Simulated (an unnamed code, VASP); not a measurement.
# One calculation of WS2, two programs

```
CELL_PARAMETERS angstrom
1.57871 0.91147 6.04121
-1.57871 0.91147 6.04121
0.00000 -1.82294 6.04121
ATOMIC_POSITIONS crystal
W 0.00065 0.00065 0.00065
S 0.24725 0.24725 0.24725
S 0.42079 0.42079 0.42079
```

Alike in both runs: functional PBE; dispersion D3(BJ); k mesh 12 × 12 × 12; no spin polarisation.

The unnamed code relaxed the structure, and its values are those at the end. VASP's run is a single point on that final structure, the one shown.

|  | VASP | unnamed code |
| --- | --- | --- |
| version | VASP 6.6.1 | unnamed code |
| potentials or method | VASP PAW PBE potentials, release 64 (W_sv, S) | scalar-relativistic, plane waves, PAW |
| plane-wave cutoff (eV) | 520 | 420 |
| occupations | gaussian, width 0.01 eV | fixed |
| valence electrons in the cell | 26 | 26 |

The unnamed code gave:

| Property | Result |
| --- | --- |
| gap on the k mesh at the Fermi level (eV) | 0.92 |
| least direct gap on the mesh (eV) | 1.91 |
| pressure (GPa) | 0.0 |

Task: Estimate VASP's values.

Result: gap on the k mesh at the Fermi level (eV): 0.93; least direct gap on the mesh (eV): 1.92; pressure (GPa): 0.0.

Neither program's run includes spin-orbit coupling.

Cost of the runs:

- unnamed code: 57 s of wall time on 2 threads of an Intel Xeon at 2.7 GHz, started by `dft run input.yaml --threads 2 --pin off --max-ram 5120MiB --backend cpu --events-out ev --progress --plain --runs-dir out`.

Each run was timed once on a host shared with other jobs, which can slow it. The unnamed code's time covers its whole relaxation, of 5 steps. The unnamed code was a development build. These times show the scale of the cost.
